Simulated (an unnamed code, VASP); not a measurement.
Given: the input of a run of VASP 6.6.1 on AgBr.

Contents of INCAR:

```
SYSTEM = AgBr
PREC = Accurate ; ENCUT = 500
EDIFF = 1E-6 ; ISMEAR = 0
SIGMA = 0.016 ; LREAL = .False.
LASPH = .True. ; NELM = 120
ALGO = Normal ; ISIF = 2
LWAVE = .False. ; LCHARG = .True.
GGA = PE ; LELF = .True.
LVHAR = .True. ; NBANDS = 16
GGA_COMPAT = .False.
```

The input KPOINTS:

```
Automatic mesh
0
Gamma
  8 8 8
  0 0 0
```

The input POSCAR:

```
AgBr
1.0
    0.0000000000      2.8701500000      2.8701500000
    2.8701500000      0.0000000000      2.8701500000
    2.8701500000      2.8701500000      0.0000000000
Ag Br
1 1
Direct
    0.0000000000      0.0000000000      0.0000000000
    0.5000000000      0.5000000000      0.5000000000
```

Potentials or basis: VASP PAW PBE potentials, release 64 (Ag, Br).

Run with:

```sh
$ cat potpaw_PBE.64/Ag/POTCAR potpaw_PBE.64/Br/POTCAR > POTCAR
$ mpirun -np 1 vasp_std > vasp.out
```

Problem. Translate it to the unnamed code. Potentials there: all-electron LAPW, scalar-relativistic.

Solution. As run (the cutoff follows the program's own potentials):

File input.yaml:

```yaml
crystal:
  lattice:
    - [0.0, 2.87015, 2.87015]
    - [2.87015, 0.0, 2.87015]
    - [2.87015, 2.87015, 0.0]
  atoms:
    - { symbol: Ag, position: [0.0, 0.0, 0.0] }
    - { symbol: Br, position: [0.5, 0.5, 0.5] }
kpoints:
  mp_grid: { grid: [8, 8, 8] }
scf:
  occupations: { method: gaussian, width: 0.016 }
hamiltonian:
  xc: pbe
  pseudopotentials: { kind: all_electron, lapw: { basis_error: 0.001 } }
output:
  forces: true
  stress: true
  eigenvalues: true
```

Potentials or basis: all-electron LAPW, scalar-relativistic.

Run with:

```sh
$ dft run input.yaml --threads 1 --pin off --max-ram 3072MiB --backend cpu --events-out ev --progress --plain --runs-dir out
```

Both were run:

|  | VASP | unnamed code | unnamed code less VASP |
| --- | --- | --- | --- |
| gap on the k mesh at the Fermi level (eV) | 0.67 | 0.67 | +0.002 |
| least direct gap on the mesh (eV) | 2.61 | 2.61 | +0.002 |
| pressure (GPa) | 2.3 | 2.3 | +0.04 |

The unnamed code ran all-electron here, and VASP with PAW potentials.

How long it took:

|  | VASP | unnamed code |
| --- | --- | --- |
| wall time | not given | 5.2 s |
| run on | 1 core | 1 thread |
| processor | Intel Xeon Platinum 8375C (Ice Lake) | Intel Xeon Platinum 8488C (Sapphire Rapids) |
| launch command | `mpirun -np 1 vasp_std > vasp.out` | `dft run input.yaml --threads 1 --pin off --max-ram 3072MiB --backend cpu --events-out ev --progress --plain --runs-dir out` |

Each time is that of a single run on a host shared with other jobs, which can slow it. A time includes anything else that the run computed. The unnamed code was a development build. These times show the scale of the cost.
